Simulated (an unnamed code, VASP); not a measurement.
**One calculation of TaN, two programs**

```
CELL_PARAMETERS angstrom
0.00000 2.01558 2.17900
2.34242 0.00000 2.17900
2.34242 2.01558 0.00000
ATOMIC_POSITIONS crystal
Ta 0.50000 0.50000 0.50000
N 0.00000 0.00000 0.00000
```

Change from the starting cell: strain +0.0750 x Voigt [1, -1, 0, 0, 0, 0], atoms carried along.

Alike in both runs: task single point; functional r2SCAN; k mesh 18 × 18 × 18; occupations gaussian, width 0.15 eV; no spin polarisation.

|  | VASP | unnamed code |
| --- | --- | --- |
| version | VASP 6.6.1 | unnamed code |
| potentials or method | VASP PAW PBE potentials, release 64 (Ta_pv, N) | scalar-relativistic, plane waves, PAW |
| plane-wave cutoff (eV) | 520 | 500 |
| valence electrons in the cell | 16 | 18 |

VASP gave:

```
gap on the k mesh at the Fermi level (eV)                     : none
pressure (GPa)                                                : 30.1
traceless stress, the component that is largest in VASP (GPa) : 57.63
```

Problem. Which values does the unnamed code return?

Solution. gap on the k mesh at the Fermi level (eV): none; pressure (GPa): 27.8; traceless stress, the component that is largest in VASP (GPa): 57.10.

VASP's potentials were made for PBE, not for r2SCAN. A gap of «none» marks a metal or a gap that the smearing closes. The functional is the same, so the differences come from potentials, cutoffs and numerics. VASP's potentials hold 16 valence electrons a cell and the unnamed code's 18, so a difference there can come from the potentials and not from the codes.

Neither program's run includes spin-orbit coupling.

How long it took:

- unnamed code: 101 s of wall time on 1 thread of an Intel Xeon at 2.5 GHz (Skylake/Cascade Lake), started by `dft run input.yaml --threads 1 --pin off --max-ram 2560MiB --backend cpu --events-out ev --progress --plain --runs-dir out`.

Each time is that of a single run on a shared host, so it is rough. A run may also have computed things that aren't shown. The unnamed code was a development build. These times show the scale of the cost.
